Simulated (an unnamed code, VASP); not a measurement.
# Two plane-wave programs on Bi

INCAR

```
SYSTEM = Bi
ALGO = Normal
EDIFF = 1E-8
ENCUT = 520
GGA = PS
ISIF = 2
ISMEAR = -1
LASPH = .TRUE.
LCHARG = .FALSE.
LEFG = .TRUE.
LREAL = .FALSE.
LWAVE = .FALSE.
NBANDS = 22
NELM = 100
PREC = Accurate
SIGMA = 0.03
```

Contents of KPOINTS:

```
k-points
0
G
  9 9 3
  0 0 0
```

POSCAR

```
Bi
1.0
    4.5390002997     -0.0226950015     -0.0226950015
   -2.2891545977      3.9422370682     -0.0083069471
   -0.0591450000     -0.0591450000     11.8290000000
Bi
2
Direct
    0.3333333333      0.6666666667      0.2500000000
    0.6666666667      0.3333333333      0.7500000000
```

Input for the unnamed code:

```yaml
crystal:
  lattice:
    - [4.5390002997, -0.0226950015, -0.0226950015]
    - [-2.2891545977, 3.9422370682, -0.0083069471]
    - [-0.059145, -0.059145, 11.829]
  atoms:
    - { symbol: Bi, position: [0.3333333333, 0.6666666667, 0.25] }
    - { symbol: Bi, position: [0.6666666667, 0.3333333333, 0.75] }
kpoints:
  mp_grid: { grid: [9, 9, 3] }
scf:
  occupations: { method: fermi_dirac, width: 0.03 }
hamiltonian:
  xc: pbesol
  pseudopotentials: { kind: paw }
output:
  forces: true
  stress: true
  eigenvalues: true
  efg: { contact_densities: true }
  write_density: true
  write_potential: true
  elf: true
  volumetric_format: npy
```

Change from the starting cell: equal xy, yz and zx shear strains of -1 %, PAW files.

Alike in both runs: task electric field gradients; functional PBEsol; k mesh 9 × 9 × 3; occupations fermi-dirac, width 0.03 eV; no spin polarisation.

|  | VASP | unnamed code |
| --- | --- | --- |
| version | VASP 6.6.1 | unnamed code |
| potentials or method | VASP PAW PBE potentials, release 64 (Bi_d) | PAW with the unnamed code's default frozen-core files, scalar-relativistic |
| plane-wave cutoff (eV) | 520 | 420 |
| valence electrons in the cell | 30 | 30 |

The unnamed code gave:

| Item | Value |
| --- | --- |
| pressure (GPa) | -3.5 |
| traceless stress, the component that is largest in VASP (GPa) | 3.16 |
| size of Vzz on the site where it differs most (V/Å²) | 119.2 |

Task: Estimate VASP's values.

Result: Pressure (GPa): -3.6; traceless stress, the component that is largest in VASP (GPa): 3.16; size of Vzz on the site where it differs most (V/Å²): 125.7.

VASP's potentials were made for PBE, not for PBEsol. With one functional, cell and mesh, what is left measures potentials, basis and numerics.

Neither program's run includes spin-orbit coupling.

Run times:

- unnamed code: 28 s of wall time on 1 thread of an Arm Neoverse V2, started by `dft run input.yaml --threads 1 --pin off --max-ram 3072MiB --backend cpu --events-out ev --progress --plain --runs-dir out`.

Each time is that of a single run on a shared host, so it is rough. A run may also have computed things that aren't shown. The unnamed code was a development build.
